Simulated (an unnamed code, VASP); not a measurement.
Two plane-wave programs on TiTe2

INCAR

```
SYSTEM = TiTe2
PREC     = Accurate       ! precision mode
ENCUT    = 600            ! plane-wave cutoff, eV
EDIFF    = 1E-6           ! SCF threshold, eV
ISMEAR   = -1             ! smearing method
SIGMA    = 0.05           ! smearing width, eV
LREAL    = .FALSE.        ! projectors in reciprocal space
LASPH    = .TRUE.         ! aspherical terms in the spheres
NELM     = 100            ! most SCF steps
ALGO     = Normal         ! electronic algorithm
ISIF     = 3              ! what is computed and relaxed
LWAVE    = .FALSE.        ! write WAVECAR
LCHARG   = .FALSE.        ! write CHGCAR
GGA      = RE             ! functional
IBRION   = 2              ! ionic algorithm
NSW      = 60             ! ionic steps
EDIFFG   = -0.01          ! ionic threshold
```

File KPOINTS:

```
Automatic mesh
0
G
  8 8 4
  0 0 0
```

The input POSCAR:

```
TiTe2
1.0
    3.7770000000      0.0000000000      0.0000000000
   -1.8885000000      3.2709779501      0.0000000000
    0.0000000000      0.0000000000      6.4980000000
Te Ti
2 1
Direct
    0.3333333333      0.6666666667      0.7372000000
    0.6666666667      0.3333333333      0.2628000000
    0.0000000000      0.0000000000      0.0000000000
```

File input.yaml:

```yaml
crystal:
  lattice:
    - [3.777, 0.0, 0.0]
    - [-1.8885, 3.2709779501, 0.0]
    - [0.0, 0.0, 6.498]
  atoms:
    - { symbol: Te, position: [0.3333333333, 0.6666666667, 0.7372] }
    - { symbol: Te, position: [0.6666666667, 0.3333333333, 0.2628] }
    - { symbol: Ti, position: [0.0, 0.0, 0.0] }
hamiltonian:
  xc: revpbe
  pseudopotentials: { kind: paw }
kpoints:
  mp_grid: { grid: [8, 8, 4] }
scf:
  occupations: { method: fermi_dirac, width: 0.05 }
output:
  forces: true
  stress: true
  eigenvalues: true
relax:
  f_tol: 0.01
  max_steps: 40
  cell: { stress_tol: 0.05 }
```

Alike in both runs: task relaxation of cell and atoms; functional revPBE; k mesh 8 × 8 × 4; occupations fermi-dirac, width 0.05 eV; no spin polarisation.

|  | VASP | unnamed code |
| --- | --- | --- |
| version | VASP 6.6.1 | unnamed code |
| potentials or method | VASP PAW PBE potentials, release 64 (Te, Ti_sv) | unnamed-code PAW |
| plane-wave cutoff (eV) | 600 | 420 |
| valence electrons in the cell | 24 | 44 |

|  | VASP | unnamed code | unnamed code less VASP |
| --- | --- | --- | --- |
| gap on the k mesh at the Fermi level, each at its own relaxed structure (eV) | none | none | - |
| relaxed volume (Å³/atom) | 36.42 | 40.80 | +4.381 |
| relaxed length of the cell vector where the two differ most in proportion (Å) | 8.778 | 9.816 | +1.0384 |

VASP's potentials were made for PBE, not for revPBE. A gap of «none» marks a metal or a gap that the smearing closes. One of these differences is far larger than is usual between the two programs; its cause wasn't traced. VASP's potentials hold 24 valence electrons a cell and the unnamed code's 44, so a difference there can come from the potentials and not from the codes.

Neither program's run includes spin-orbit coupling. Noted on VASP's run: the volume moved by over 15 %. Noted on the unnamed code's run: the volume moved by over 15 %; the plane-wave basis is chosen anew once the cell has moved, so the energies of steps on either side of that aren't comparable.

Time and hardware:

- unnamed code: 51 s of wall time on 2 threads of an Intel Xeon Platinum 8488C (Sapphire Rapids), started by `dft run input.yaml --threads 2 --pin off --max-ram 5632MiB --backend cpu --events-out ev --progress --plain --runs-dir out`.

Each run was timed once on a shared host, so it is rough. The unnamed code's time covers its whole relaxation, of 26 steps. The unnamed code was a development build. These times show the scale of the cost.
